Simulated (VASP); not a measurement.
Set up this calculation in VASP 6.6.1, as the native input.

```
Task                   : single point
Functional             : PBE
Potentials or basis    : VASP PAW PBE potentials, release 64 (B)
Cutoff                 : 520 eV
k mesh                 : 18 × 18 × 1
Occupations            : gaussian, width 0.1 eV
Spin                   : no spin polarisation
Dipole correction      : yes
Further INCAR settings : ALGO = Normal; EDIFF = 1e-07; NBANDS = 12
```

The structure of B lies in POSCAR:

```
B
1.0
    2.9362673962     -0.4199577711      0.0000000000
   -1.1038361564      2.7531030659      0.0000000000
    0.0000000000      0.0000000000     23.8000000000
B
3
Direct
    0.7822614800      0.2177385200      0.2941176471
    0.4489281467      0.5510718533      0.2941176471
    0.1155948133      0.8844051867      0.2941176471
```

These files were run (other wordings do the same):

INCAR

```
ALGO     = Normal         # electronic algorithm
DIPOL    = 0.5 0.5 0.294
EDIFF    = 1E-7           # SCF threshold, eV
ENCUT    = 520            # plane-wave cutoff, eV
GGA      = PE             # functional
IDIPOL   = 3            
ISIF     = 2              # what is computed and relaxed
ISMEAR   = 0              # smearing method
LASPH    = True           # aspherical terms in the spheres
LCHARG   = True           # write CHGCAR
LDIPOL   = True         
LELF     = True           # ELF
LREAL    = False          # projectors in reciprocal space
LVACPOTAV= True         
LVHAR    = True         
LWAVE    = False          # write WAVECAR
NBANDS   = 12             # bands
NELM     = 80             # most SCF steps
PREC     = Accurate       # precision mode
SIGMA    = 0.1            # smearing width, eV
```

KPOINTS

```
k-points
0
Gamma
  18 18 1
```

Potentials or basis: VASP PAW PBE potentials, release 64 (B).

Run with:

```console
$ cat potpaw_PBE.64/B/POTCAR > POTCAR
$ mpirun -np 1 vasp_std > vasp.out
```

It took 2.8 min on 1 thread of AMD EPYC 9R14 (Zen 4), with other jobs on the host, peak memory 0.36 GiB.
